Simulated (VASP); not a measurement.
HgTe, 2 atoms in the cell. The typed cell holds 2 atoms: a = 4.497 Å, b = 4.497 Å, c = 4.497 Å, α = 60.00°, β = 60.00°, γ = 60.00°.  This cell differs from its parent crystal: atoms moved at random.

| Quantity | Value |
| --- | --- |
| Program | VASP 6.6.1 |
| Task | single point |
| Functional | PBE |
| Potentials or basis | VASP PAW PBE potentials, release 64 (Hg, Te) |
| Cutoff | 520 eV |
| k mesh | 7 × 7 × 7 |
| Occupations | fermi-dirac, width 0.05 eV |
| Spin | no spin polarisation |
| Dipole correction | no |
| Further INCAR settings | ALGO = Normal; EDIFF = 1e-06; NBANDS = 16 |

Potentials or basis: VASP PAW PBE potentials, release 64 (Hg, Te).

Command:

```console
$ cat potpaw_PBE.64/Hg/POTCAR potpaw_PBE.64/Te/POTCAR > POTCAR
$ mpirun -np 1 vasp_std > vasp.out
```

Hardware: 1 thread of Intel Xeon 8259CL, with other jobs on the host.

How long does it take, and how much memory?

Wall time 3.5 min on 1 thread of Intel Xeon 8259CL, with other jobs on the host, peak memory 0.34 GiB. Counts: scf iterations 12, k points 172.
